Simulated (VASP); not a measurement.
## BPt: single point with PBE

BPt:

```
B Pt
1.0
    -1.61132    1.61132    2.25163
     1.61132   -1.61132    2.25163
     1.61132    1.61132   -2.25163
B Pt
1 1
Cartesian
  -0.0254 0.0005 2.2687
  0.0299 -0.0070 0.0306
```

```yaml
Program: VASP 6.6.1
Task: single point
Functional: PBE
Potentials_or_basis: VASP PAW PBE potentials, release 64 (B, Pt)
Cutoff: 500 eV
k_mesh: 16 × 16 × 19
Occupations: gaussian, width 0.05 eV
Spin: no spin polarisation
Dipole_correction: no
Further_INCAR_settings: ALGO = Normal; EDIFF = 1e-06; NBANDS = 14
```

The pressure is -0.8 GPa, the largest force is 0.163 eV/Å and the band gap on the k mesh is zero (an odd number of electrons rules out a gap without spin polarisation).

Forces on the atoms (eV/Å):
```
B   -0.160  0.018 -0.023
Pt   0.160 -0.018  0.023
```

Stress tensor (GPa, compression positive):
```
-1.30 -0.19  0.11
-0.19 -1.51  0.06
 0.11  0.06  0.44
```

Levels at points of the mesh, in eV from the Fermi level:
| k point | band 3 | band 4 | band 5 | band 6 | band 7 | band 8 | band 9 | band 10 |
| --- | --- | --- | --- | --- | --- | --- | --- | --- |
| (0.00, 0.00, 0.00) | -4.24 | -4.14 | -3.64 | -3.59 | 2.20 | 2.22 | 2.23 | 11.17 |
| (0.50, 0.00, 0.00) | -5.92 | -5.91 | -2.34 | -2.30 | -0.64 | 6.87 | 7.51 | 7.88 |
| (0.00, 0.50, 0.00) | -5.93 | -5.93 | -2.34 | -2.30 | -0.63 | 7.24 | 7.41 | 7.67 |
| (0.50, 0.50, 0.00) | -4.45 | -2.74 | -1.81 | -1.76 | -0.31 | -0.24 | 1.30 | 6.79 |

Run time: 9.9 min on 1 thread of Oxide Virtual Turin-like Processor (shared host), peak memory 0.78 GiB.

Caveat: spin-orbit coupling is left out, which moves the levels of the heavy elements; an odd number of electrons without spin polarisation forces a metal; a magnetic or distorted state may lie lower.
